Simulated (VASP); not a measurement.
# GaAs: elastic constants with LDA

GaAs:

```
Ga As
1.0
     0.00000    2.82650    2.82650
     2.82650    0.00000    2.82650
     2.82650    2.82650    0.00000
Ga As
1 1
Direct
  0.00000 0.00000 0.00000
  0.25000 0.25000 0.25000
```

* Program: VASP 6.6.1
* Task: elastic constants
* Functional: LDA
* Potentials or basis: VASP PAW LDA potentials, release 64 (Ga_d, As)
* Cutoff: 500 eV
* k mesh: 10 × 10 × 10
* Occupations: gaussian, width 0.01 eV
* Spin: no spin polarisation
* Dipole correction: no
* Ions in elastic constants: relaxed
* Further INCAR settings: ALGO = Normal; EDIFF = 1e-08; NBANDS = 16; IBRION = 6; POTIM = 0.015; NSW = 1; ISIF = 3

```yaml
Elastic_constants_C11_C12_C44: 109, 46, 56 GPa
Voigt_bulk_modulus: 67 GPa
Highest_phonon_frequency_at_Γ_LO-TO_splitting_left_out: 262 cm⁻¹
```

Phonon frequencies in cm⁻¹ (negative: imaginary):
| q point | frequencies |
| --- | --- |
| (0.000, 0.000, 0.000) | 0 0 0 262 262 262 |

Elastic tensor in Voigt notation (GPa, in the Cartesian axes of the cell as first typed):
```
109  46  46   0   0   0
 46 109  46   0   0   0
 46  46 109   0   0   0
  0   0   0  56   0   0
  0   0   0   0  56   0
  0   0   0   0   0  56
```

Clamped-ion elastic tensor (GPa):
```
109  46  46   0   0   0
 46 109  46   0   0   0
 46  46 109   0   0   0
  0   0   0  74   0   0
  0   0   0   0  74   0
  0   0   0   0   0  74
```

It took 26 min on 1 thread of Oxide Virtual Turin-like Processor, on a shared host, peak memory 0.38 GiB.

Pressure term: the cell is under a tension of 1.6 GPa (a pressure of −1.6 GPa), the mean of the first three numbers on OUTCAR's first "in kB" line. With IBRION = 6, VASP's tables follow a convention in which the nine constants of the upper-left block (C11, C12, …, C33) lack the cell's pressure, while stability, moduli and sound speeds follow from the slopes of stress against strain, which include it. So 1.6 GPa was taken from those nine, and the others, such as C44, are unchanged. That makes C11 109 GPa in place of 111, and the Voigt bulk modulus 67 GPa in place of 69.

Caveat: the cell is under stress, which shifts elastic constants.
